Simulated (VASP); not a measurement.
# BiBrO in VASP: relaxation of the atoms with PBE+D3(BJ)

Aim: the relaxation of the atoms of BiBrO with PBE+D3(BJ).

Program: VASP 6.6.1. These are calculated values, not measurements. Logs are shortened: lines on timing, memory, paths and dates and some standing lists are left out, and cuts for length are marked.

### 1 The cell of the first run

The cell holds a slab with vacuum, 6 atoms: a = 3.917 Å, b = 3.917 Å, c = 22.736 Å, α = 90.00°, β = 90.00°, γ = 90.00°.

### 2 Relaxation of the atoms, PBE+D3(BJ)

File INCAR:

```
PREC     = Accurate       # precision mode
ENCUT    = 520            # plane-wave cutoff, eV
EDIFF    = 1E-7           # SCF threshold, eV
ISMEAR   = 0              # smearing method
SIGMA    = 0.05           # smearing width, eV
LREAL    = F              # projectors in reciprocal space
LASPH    = T              # aspherical terms in the spheres
NELM     = 120            # most SCF steps
ALGO     = Normal         # electronic algorithm
ISIF     = 2              # what is computed and relaxed
LWAVE    = F              # write WAVECAR
LCHARG   = F              # write CHGCAR
LDIPOL   = T            
IDIPOL   = 3            
DIPOL    = 0.5 0.5 0.500
GGA      = PE             # functional
IVDW     = 12             # dispersion correction
IBRION   = 2              # ionic algorithm
NSW      = 60             # ionic steps
EDIFFG   = -0.04          # ionic threshold
GGA_COMPAT= F            
NELMIN   = 4            
NELMDL   = -8
```

File KPOINTS:

```
regular mesh
0
Gamma
  7 7 1
```

File POSCAR:

```
BiBrO
1.0
    3.9169654453      0.0000000000      0.0000000000
    0.0000000000      3.9169654453      0.0000000000
    0.0000000000      0.0000000000     22.7362760508
Br Bi O
2 2 2
Direct
    0.0000000000      0.5000000000      0.3738519000
    0.5000000000      0.0000000000      0.6261481000
    0.5000000000      0.0000000000      0.4442361324
    0.0000000000      0.5000000000      0.5557617335
    0.0000000000      0.0000000000      0.4999996780
    0.5000000000      0.5000000000      0.4999996780
```

Potentials or basis: VASP PAW PBE potentials, release 64 (Br, Bi_d, O).

The run is started by

```sh
cat potpaw_PBE.64/Br/POTCAR potpaw_PBE.64/Bi_d/POTCAR potpaw_PBE.64/O/POTCAR > POTCAR
mpirun -np 1 vasp_std > vasp.out
```

OUTCAR:

```text
PREC = Accurate
   ENCUT = 520
   EDIFF = 1E-7
   ISMEAR = 0
   LREAL = F
   LASPH = T
   NELM = 120
   ISIF = 2
   GGA = PE
   IVDW = 12
   IBRION = 2
   NSW = 60
   EDIFFG = -0.04
   NELMIN = 4
   NELMDL = -8
 IVDW          = 12

 ion  position               nearest neighbor table
   1  0.000  0.500  0.374-   3 3.20   3 3.20   3 3.20   3 3.20
   2  0.500  0.000  0.626-   4 3.20   4 3.20   4 3.20   4 3.20
   3  0.500  0.000  0.444-   5 2.33   6 2.33   6 2.33   5 2.33   1 3.20   1 3.20   1 3.20   1 3.20
                             4 3.76   4 3.76   4 3.76   4 3.76
   4  0.000  0.500  0.556-   5 2.33   6 2.33   5 2.33   6 2.33   2 3.20   2 3.20   2 3.20   2 3.20
                             3 3.76   3 3.76   3 3.76   3 3.76
   5  0.000  0.000  0.500-   4 2.33   4 2.33   3 2.33   3 2.33
   6  0.500  0.500  0.500-   4 2.33   4 2.33   3 2.33   3 2.33

  LATTYP: Found a simple tetragonal cell.
 ALAT       =     3.9169654453
 C/A-ratio  =     5.8045638565

  Lattice vectors:

 A1 = (   3.9169654453,   0.0000000000,   0.0000000000)
 A2 = (   0.0000000000,   3.9169654453,   0.0000000000)
 A3 = (   0.0000000000,   0.0000000000,  22.7362760508)

Analysis of symmetry for initial positions (statically):
=====================================================================
 Subroutine PRICEL returns:
 Original cell was already a primitive cell.

 Routine SETGRP: Setting up the symmetry group for a
 simple tetragonal supercell.

 Subroutine GETGRP returns: Found 16 space group operations
 (whereof  8 operations were pure point group operations)
 out of a pool of 16 trial point group operations.

The static configuration has the point symmetry D_2d.
 The point group associated with its full space group is D_4h.

Analysis of symmetry for dynamics (positions and initial velocities):
=====================================================================
 Subroutine PRICEL returns:
 Original cell was already a primitive cell.

 Routine SETGRP: Setting up the symmetry group for a
 simple tetragonal supercell.

 Subroutine GETGRP returns: Found 16 space group operations
 (whereof  8 operations were pure point group operations)
 out of a pool of 16 trial point group operations.

The dynamic configuration has the point symmetry D_2d.
 The point group associated with its full space group is D_4h.

 Subroutine INISYM returns: Found 16 space group operations
 (whereof  8 operations are pure point group operations),
 and found     1 'primitive' translations

----------------------------------------------------------------------------------------

                                     Primitive cell

  volume of cell :     348.8340

  direct lattice vectors                    reciprocal lattice vectors
     3.916965445  0.000000000  0.000000000     0.255299674  0.000000000  0.000000000
     0.000000000  3.916965445  0.000000000     0.000000000  0.255299674  0.000000000
     0.000000000  0.000000000 22.736276051     0.000000000  0.000000000  0.043982576

  length of vectors
     3.916965445  3.916965445 22.736276051     0.255299674  0.255299674  0.043982576

  position of ions in fractional coordinates (direct lattice)
     0.000000000  0.500000000  0.373851900
     0.500000000  0.000000000  0.626148100
     0.500000000  0.000000000  0.444236132
     0.000000000  0.500000000  0.555761733
     0.000000000  0.000000000  0.499999678
     0.500000000  0.500000000  0.499999678

  ion indices of the primitive-cell ions
   primitive index   ion index
                 1           1
                 2           2
                 3           3
                 4           4
                 5           5
                 6           6

----------------------------------------------------------------------------------------

 KPOINTS: regular mesh

Automatic generation of k-mesh.
 Grid dimensions read from file:
 generate k-points for:    7    7    1

 Generating k-lattice:

  Cartesian coordinates                     Fractional coordinates (reciprocal lattice)
     0.036471382  0.000000000  0.000000000     0.142857143  0.000000000  0.000000000
[... 40 lines left out ...]
   LSORBIT =      F    spin-orbit coupling
   LASPH  =      T    aspherical Exc in radial PAW
   ENCUT  =  520.0 eV  38.22 Ry    6.18 a.u.   7.28  7.28 42.27*2*pi/ulx,y,z
   NELM   =    120;   NELMIN=  4; NELMDL= -8     # of ELM steps
   EDIFF  = 0.1E-06   stopping-criterion for ELM
   LREAL  =      F    real-space projection
   EDIFFG = -.4E-01   stopping-criterion for IOM
   NSW    =     60    number of steps for IOM
   IBRION =      2    ionic relax: 0-MD 1-quasi-New 2-CG
   NFREE  =      1    steps in history (QN), initial steepest desc. (CG)
   ISIF   =      2    stress and relaxation
   ISYM   =      2    0-nonsym 1-usesym 2-fastsym
   POTIM  = 0.5000    time-step for ionic-motion
   TEBEG  =    0.0;   TEEND  =   0.0 temperature during run
   PSTRESS=    0.0 pullay stress
   NELECT =      56.0000    total number of electrons
   NUPDOWN=      -1.0000    fix difference up-down
   EMIN   =  10.00;   EMAX   =-10.00  energy-range for DOS
   EFERMI =   0.00;   METHOD = LEGACY
   ISMEAR =     0;   SIGMA  =   0.05  broadening in eV -4-tet -1-fermi 0-gaus
   EFERMI_NEDOS =   21; number of points for ismear=-14 and -15
   IALGO  =     38    algorithm
   IMIX   =      4    mixing-type and parameters
     AMIX     =   0.40;   BMIX     =  1.00
     AMIX_MAG =   1.60;   BMIX_MAG =  1.00
  volume/ion in A,a.u.               =      58.14       392.34
  Fermi-wavevector in a.u.,A,eV,Ry     =   0.889743  1.681370 10.770951  0.791643
  Thomas-Fermi vector in A             =   2.011343
   LORBIT       =      0    0 simple, 1 ext, 2 COOP (PROOUT), +10 PAW based schemes
   GGA     = PE    functional components
   LHFCALC =     F    Hartree Fock is set to
   AEXX    =    0.0000 exact exchange contribution
   IVDW    =    12    specifies the selected vdW correction
   LEPSILON=     F    determine dielectric tensor
   LRPA    =     F    only Hartree local field effects (RPA)
 conjugate gradient relaxation of ions
 non-spin polarized calculation
 Gauss-broadening in eV      SIGMA  =   0.05
  energy-cutoff  :      520.00
  volume of cell :      348.83
 maximum number of plane-waves:      9421
 NGX is ok and might be reduce to    30
   NGX = 15   NGY = 15   NGZ = 85

--------------------------------------- Ionic step        1  -------------------------------------------

 number of electron      56.0000002 magnetization

 Free energy of the ion-electron system (eV)
  ---------------------------------------------------
  ext. energy  EPLUGINS =         0.00000000
  ---------------------------------------------------
  free energy    TOTEN  =       -27.77959764 eV

  energy without entropy =      -27.77959764  energy(sigma->0) =      -27.77959764

------------------------ aborting loop because EDIFF is reached ----------------------------------------

 Edisp (eV)   -1.42137

 E8    (eV) :    -0.6405

  FORCE on cell =-STRESS in cart. coord.  units (eV):
  Direction    XX          YY          ZZ          XY          YZ          ZX
  --------------------------------------------------------------------------------------
  -------------------------------------------------------------------------------------
  Total       0.01585     0.01585     0.11428     0.00000     0.00000     0.00000
  in kB       0.07281     0.07281     0.52489     0.00000     0.00000     0.00000
  external pressure =        0.22 kB  Pullay stress =        0.00 kB

 VOLUME and BASIS-vectors are now :
 -----------------------------------------------------------------------------
  energy-cutoff  :      520.00
  volume of cell :      348.83
      direct lattice vectors                 reciprocal lattice vectors
     3.916965445  0.000000000  0.000000000     0.255299674  0.000000000  0.000000000
     0.000000000  3.916965445  0.000000000     0.000000000  0.255299674  0.000000000
     0.000000000  0.000000000 22.736276051     0.000000000  0.000000000  0.043982576

 POSITION                                       TOTAL-FORCE (eV/Angst)
 -----------------------------------------------------------------------------------
      0.00000      1.95848      8.50000         0.000000     -0.000000     -0.010827
      1.95848      0.00000     14.23628         0.000000     -0.000000      0.010827
      1.95848      0.00000     10.10028        -0.000000     -0.000000     -0.056359
      0.00000      1.95848     12.63595         0.000000      0.000000      0.056359
      0.00000      0.00000     11.36813         0.000000      0.000000     -0.000000
      1.95848      1.95848     11.36813         0.000000     -0.000000     -0.000000
 -----------------------------------------------------------------------------------
    total drift:                                0.000000      0.000000      0.117361

  FREE ENERGIE OF THE ION-ELECTRON SYSTEM (eV)
  ---------------------------------------------------
  free  energy   TOTEN  =       -29.2009634065 eV

  energy  without entropy=      -29.2009634065  energy(sigma->0) =      -29.20096341

--------------------------------------- Ionic step        2  -------------------------------------------

 number of electron      56.0000002 magnetization

 dipolmoment           0.000000      0.000000      0.000522 electrons x Angstroem

 Free energy of the ion-electron system (eV)
  ---------------------------------------------------
  ext. energy  EPLUGINS =         0.00000000
  ---------------------------------------------------
  free energy    TOTEN  =       -27.78029888 eV

  energy without entropy =      -27.78029888  energy(sigma->0) =      -27.78029888

 E-fermi :  -2.9822     XC(G=0):  -4.0491

 val. band max:       -3.2558639827   @ k =   0.4286   0.0000   0.0000
 cond. band min:      -0.7686785976   @ k =   0.0000   0.0000   0.0000
 fundamental gap:      2.4871853850
 Fermi energy:        -2.9821870751

 k-point     1 :       0.0000    0.0000    0.0000
  band No.  band energies     occupation
      1     -25.2590      2.00000
      2     -25.0841      2.00000
      3     -25.0841      2.00000
      4     -25.0826      2.00000
      5     -25.0763      2.00000
      6     -25.0534      2.00000
[... 349 lines left out ...]
     32       2.2370      0.00000
     33       2.7991      0.00000

------------------------ aborting loop because EDIFF is reached ----------------------------------------

 vacuum level on the upper side and lower side of the slab       (xc-potential included)        -0.003        -0.010

 Edisp (eV)   -1.42085

 E8    (eV) :    -0.6403

  FORCE on cell =-STRESS in cart. coord.  units (eV):
  Direction    XX          YY          ZZ          XY          YZ          ZX
  --------------------------------------------------------------------------------------
  -------------------------------------------------------------------------------------
  Total      -0.03651    -0.03651     0.02108     0.00000    -0.00000     0.00000
  in kB      -0.16767    -0.16767     0.09681     0.00000    -0.00000     0.00000
  external pressure =       -0.08 kB  Pullay stress =        0.00 kB

 VOLUME and BASIS-vectors are now :
 -----------------------------------------------------------------------------
  energy-cutoff  :      520.00
  volume of cell :      348.83
      direct lattice vectors                 reciprocal lattice vectors
     3.916965445  0.000000000  0.000000000     0.255299674  0.000000000  0.000000000
     0.000000000  3.916965445  0.000000000     0.000000000  0.255299674  0.000000000
     0.000000000  0.000000000 22.736276051     0.000000000  0.000000000  0.043982576

 POSITION                                       TOTAL-FORCE (eV/Angst)
 -----------------------------------------------------------------------------------
      0.00000      1.95848      8.49948         0.000000      0.000000     -0.015903
      1.95848      3.91697     14.23680         0.000000      0.000000      0.015903
      1.95848      3.91697     10.09756         0.000000      0.000000     -0.007044
      0.00000      1.95848     12.63867         0.000000     -0.000000      0.007044
      0.00000      0.00000     11.36813         0.000000      0.000000      0.000000
      1.95848      1.95848     11.36813        -0.000000      0.000000      0.000000
 -----------------------------------------------------------------------------------
    total drift:                                0.000000      0.000000      0.117632

  FREE ENERGIE OF THE ION-ELECTRON SYSTEM (eV)
  ---------------------------------------------------
  free  energy   TOTEN  =       -29.2011488993 eV

  energy  without entropy=      -29.2011488993  energy(sigma->0) =      -29.20114890

 reached required accuracy - stopping structural energy minimisation

 vacuum level on the upper side and lower side of the slab         4.016         4.010
```

It took 7.3 min on 1 thread of Intel Xeon 8259CL, shared host; peak memory 0.47 GiB.

Results:

```
Free energy                  : -29.2011 eV
Energy gained by relaxing    : 0.0 meV/atom
Ionic steps                  : 2
Largest force after relaxing : 0.016 eV/Å
Band gap on the k mesh       : 2.49 eV (least direct gap 2.93 eV)
Dispersion energy per atom   : -0.237 eV
```

Forces in eV/Å, atoms in the order of the input:
```
Br   0.000  0.000 -0.016
Br   0.000  0.000  0.016
Bi   0.000  0.000 -0.007
Bi   0.000  0.000  0.007
O    0.000  0.000  0.000
O    0.000  0.000  0.000
```

The path:
| step | energy change (eV) | largest force (eV/Å) | pressure (GPa) |
| --- | --- | --- | --- |
| 1 | 0.0000 | 0.0564 | 0.02 |
| 2 | -0.0002 | 0.0159 | -0.01 |

Final structure:
```
Br Bi O
1.0
     3.91697    0.00000    0.00000
     0.00000    3.91697    0.00000
     0.00000    0.00000   22.73628
Br Bi O
2 2 2
Direct
  0.00000 0.50000 0.37383
  0.50000 0.00000 0.62617
  0.50000 0.00000 0.44412
  0.00000 0.50000 0.55588
  0.00000 0.00000 0.50000
  0.50000 0.50000 0.50000
```

Caveat: spin-orbit coupling is left out, which moves the levels of the heavy elements.
